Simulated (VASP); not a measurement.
# Na: single point with RPBE

Na:

```
Na
1.0
     3.66457    0.00000    0.00000
    -1.83229    3.17361    0.00000
     0.00000    0.00000    5.98457
Na
2
Direct
  0.33333 0.66667 0.25000
  0.66667 0.33333 0.75000
```

This isn't the form of Na at room conditions, which is bcc.

| Quantity | Value |
| --- | --- |
| Program | VASP 6.6.1 |
| Task | single point |
| Functional | RPBE |
| Potentials or basis | VASP PAW PBE potentials, release 64 (Na_pv) |
| Cutoff | 520 eV |
| k mesh | 11 × 11 × 6 |
| Occupations | fermi-dirac, width 0.1 eV |
| Spin | no spin polarisation |

```yaml
Pressure: 1.2 GPa
Band_gap_on_the_k_mesh: zero (bands 7 and 8 overlap by 4.16 eV)
```

Stress tensor (GPa, compression positive):
```
1.09 0.00 0.00
0.00 1.09 0.00
0.00 0.00 1.27
```

Levels at points of the mesh, in eV from the Fermi level:
| k point | band 4 | band 5 | band 6 | band 7 | band 8 | band 9 | band 10 | band 11 |
| --- | --- | --- | --- | --- | --- | --- | --- | --- |
| (0.00, 0.00, 0.00) | -24.87 | -24.87 | -24.86 | -3.43 | 0.52 | 1.04 | 10.33 | 10.33 |
| (0.00, 0.00, 0.50) | -24.87 | -24.87 | -24.87 | -2.35 | -2.35 | 5.73 | 5.73 | 10.92 |

It took 45 s on 1 thread of Oxide Virtual Turin-like Processor, with other jobs on the host, peak memory 0.16 GiB.

Caveat: the PAW data sets were made with another functional, which shifts forces and pressure a little.
